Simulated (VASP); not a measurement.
Input of a VASP 6.6.1 run:

File INCAR:

```
ALGO = Normal ; EDIFF = 1E-8
ENCUT = 520 ; GGA = PE
ISIF = 2 ; ISMEAR = -1
LASPH = T ; LCHARG = F
LEFG = T ; LREAL = F
LWAVE = F ; NBANDS = 10
NELM = 60 ; PREC = Accurate
SIGMA = 0.08
```

The input KPOINTS:

```
k-points
0
Gamma
  19 19 19
```

Contents of POSCAR:

```
Ir
1.0
   -1.5398139508      1.5398139508      1.5398139508
    1.5398139508     -1.5398139508      1.5398139508
    1.5398139508      1.5398139508     -1.5398139508
Ir
1
Direct
    0.0000000000      0.0000000000      0.0000000000
```

Potentials or basis: VASP PAW PBE potentials, release 64 (Ir).

Run with:

```console
$ cat potpaw_PBE.64/Ir/POTCAR > POTCAR
$ mpirun -np 1 vasp_std > vasp.out
```

(1) Estimate the pressure.

(2) What does it give for the band gap on the k mesh?

Answers

(1) 10.7 GPa.

(2) zero (an odd number of electrons rules out a gap without spin polarisation).

Caveat: the cell stands under pressure; spin-orbit coupling is left out, which moves the levels of the heavy elements.

The VASP run behind this took 44 s of wall time on one MPI rank of Intel Xeon 8259CL. The host was shared with other jobs.
